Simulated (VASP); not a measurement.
The system is BiSbS4.

```xyz
6
Lattice="6.1226 0.0000 0.0000 -3.0613 5.3023 0.0000 0.0000 0.0000 4.8296" Properties=species:S:1:pos:R:3 pbc="T T T"
Sb    0.0000    3.5349    0.0000
Bi    0.0000    0.0000    0.0000
S     3.0613    1.7674    0.0000
S     4.5854    2.6474    2.4148
S     1.5372    2.6474    2.4148
S     3.0613    0.0076    2.4148
```

The cell was generated, and may not be a known phase.

```yaml
Program: VASP 6.6.1
Task: relaxation of cell and atoms
Functional: PBE
Potentials_or_basis: VASP PAW PBE potentials, release 64 (Sb, Bi_d, S)
Cutoff: 500 eV
k_mesh: 2 × 2 × 3
Occupations: gaussian, width 0.15 eV
Spin: no spin polarisation
```

At the start: pressure -8.3 GPa; volume 26.13 Å³/atom.

Q: Where does the relaxation end?

A: Over 6 steps the energy falls by 290.9 meV/atom and the volume is 20.95 Å³/atom (-19.8 %); space group P-6m2 (No. 187, to 0.1 Å) before and after.

Step by step:
```csv
step,energy change (eV),largest force (eV/Å),pressure (GPa),volume (Å³)
1,0.0000,0.0439,-8.27,156.79
2,-1.6241,0.0223,-1.21,127.75
3,-1.6729,0.0210,0.95,123.80
4,-1.6745,0.0203,1.48,122.94
5,-1.7427,0.0580,0.46,125.18
6,-1.7452,0.0679,0.23,125.69
```

Final structure:
```
Sb Bi S
1.0
     5.40426    0.00000    0.00000
    -2.70213    4.68023    0.00000
     0.00000    0.00000    4.96928
Sb Bi S
1 1 4
Direct
  0.33333 0.66667 0.00000
  0.00000 0.00000 0.00000
  0.66667 0.33333 0.00000
  0.99880 0.49940 0.50000
  0.50060 0.49940 0.50000
  0.50060 0.00120 0.50000
```

Caveat: the k points lie up to 0.67 Å⁻¹ apart in the final cell; the volume moved by over 15 % at a fixed basis, so the end points are rough; the relaxation stopped at a loose force limit of 0.08 eV/Å, so its end isn't a converged minimum.

Timing: the PBE cell relaxation behind this (6 atoms in its input) took 2.4 min of wall time on one MPI rank of Intel Xeon 8481C. Command: `mpirun -np 1 vasp_std > vasp.out`. The host was shared, so the time is rough.
